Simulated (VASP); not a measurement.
A run of VASP 6.6.1 is set up as follows.

INCAR

```
ALGO     = Normal         # electronic algorithm
EDIFF    = 1E-6           # SCF threshold, eV
ENCUT    = 500            # plane-wave cutoff, eV
GGA      = PE             # functional
GGA_COMPAT= F            
ISIF     = 2              # what is computed and relaxed
ISMEAR   = 0              # smearing method
IVDW     = 12             # dispersion correction
LASPH    = T              # aspherical terms in the spheres
LCHARG   = F              # write CHGCAR
LREAL    = F              # projectors in reciprocal space
LWAVE    = F              # write WAVECAR
NBANDS   = 19             # bands
NELM     = 120            # most SCF steps
PREC     = Accurate       # precision mode
SIGMA    = 0.1            # smearing width, eV
```

File KPOINTS:

```
k-points
0
Gamma
  18 18 10
```

File POSCAR:

```
Ti
1.0
    2.8863074603      0.0000000000      0.0000000000
   -1.4431537302      2.4996155838      0.0000000000
    0.0000000000      0.0000000000      4.5742046654
Ti
2
Direct
    0.3333333333      0.6666666667      0.2500000000
    0.6666666667      0.3333333333      0.7500000000
```

Potentials or basis: VASP PAW PBE potentials, release 64 (Ti_sv).

The run is started by

```console
$ cat potpaw_PBE.64/Ti_sv/POTCAR > POTCAR
$ mpirun -np 1 vasp_std > vasp.out
```

(1) Estimate the pressure.

(2) Predict the dispersion energy per atom.

(3) Predict the band gap on the k mesh.

Results:

(1) -0.3 GPa.

(2) -0.635 eV.

(3) zero (bands 12 and 13 overlap by 1.13 eV).

The PBE+D3(BJ) single point behind this (2 atoms in its input) took 2 min (wall time) on one MPI rank of Intel Xeon 8481C. The host was shared, so the time is rough.
